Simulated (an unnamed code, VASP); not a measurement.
MnS: VASP beside the unnamed code

INCAR

```
ALGO = Normal
EDIFF = 1E-7
ENCUT = 520
GGA = PE
ISIF = 2
ISMEAR = 0
ISPIN = 2
LASPH = T
LCHARG = F
LMAXMIX = 4
LORBIT = 11
LREAL = F
LWAVE = F
MAGMOM = 4 0
NBANDS = 20
NELM = 150
PREC = Accurate
SIGMA = 0.024
```

File KPOINTS:

```
k-points
0
Gamma
  9 9 9
```

POSCAR

```
MnS
1.0
    0.0000000000      2.6045000000      2.6045000000
    2.6045000000      0.0000000000      2.6045000000
    2.6045000000      2.6045000000      0.0000000000
Mn S
1 1
Direct
    0.0000000000      0.0000000000      0.0000000000
    0.5000000000      0.5000000000      0.5000000000
```

Contents of input.yaml:

```yaml
crystal:
  lattice:
    - [0.0, 2.6045, 2.6045]
    - [2.6045, 0.0, 2.6045]
    - [2.6045, 2.6045, 0.0]
  atoms:
    - { symbol: Mn, position: [0.0, 0.0, 0.0], spin: 4.0 }
    - { symbol: S, position: [0.5, 0.5, 0.5] }
hamiltonian:
  xc: pbe
  pseudopotentials: { kind: paw }
magnetization:
  spin_polarized: true
kpoints:
  mp_grid: { grid: [9, 9, 9] }
scf:
  occupations: { method: gaussian, width: 0.024 }
output:
  forces: true
  stress: true
  eigenvalues: true
  write_density: true
  write_potential: true
  elf: true
  volumetric_format: npy
```

Alike in both runs: task single point; functional PBE; k mesh 9 × 9 × 9; occupations gaussian, width 0.024 eV; collinear spin.

|  | VASP | unnamed code |
| --- | --- | --- |
| version | VASP 6.6.1 | unnamed code |
| potentials or method | VASP PAW PBE potentials, release 64 (Mn_pv, S) | unnamed-code PAW |
| plane-wave cutoff (eV) | 520 | 420 |
| valence electrons in the cell | 19 | 21 |

|  | VASP | unnamed code | unnamed code less VASP |
| --- | --- | --- | --- |
| gap on the k mesh at the Fermi level (eV) | none | none | - |
| pressure (GPa) | -2.8 | -2.8 | +0.01 |
| net moment per atom (μB) | 2.36 | 2.36 | 0.000 |
| size of the moment on the site where the two differ most (μB) | 4.26 | 4.21 | -0.047 |

Site moments also hang on the region over which each program counts them. A gap of «none» marks a metal or a gap that the smearing closes. VASP's potentials hold 19 valence electrons a cell and the unnamed code's 21, so a difference there can come from the potentials and not from the codes.

Time and hardware:

|  | VASP | unnamed code |
| --- | --- | --- |
| wall time | not given | 1.9 s |
| run on | 1 core | 2 threads |
| processor | virtual AMD Turin | Arm Neoverse V2 |
| launch command | `mpirun -np 1 vasp_std > vasp.out` | `dft run input.yaml --threads 2 --pin off --max-ram 5632MiB --backend cpu --events-out ev --progress --plain --runs-dir out` |

Each time is that of a single run on a host shared with other jobs, which can slow it. A run may also have computed things that aren't shown. The unnamed code was a development build.
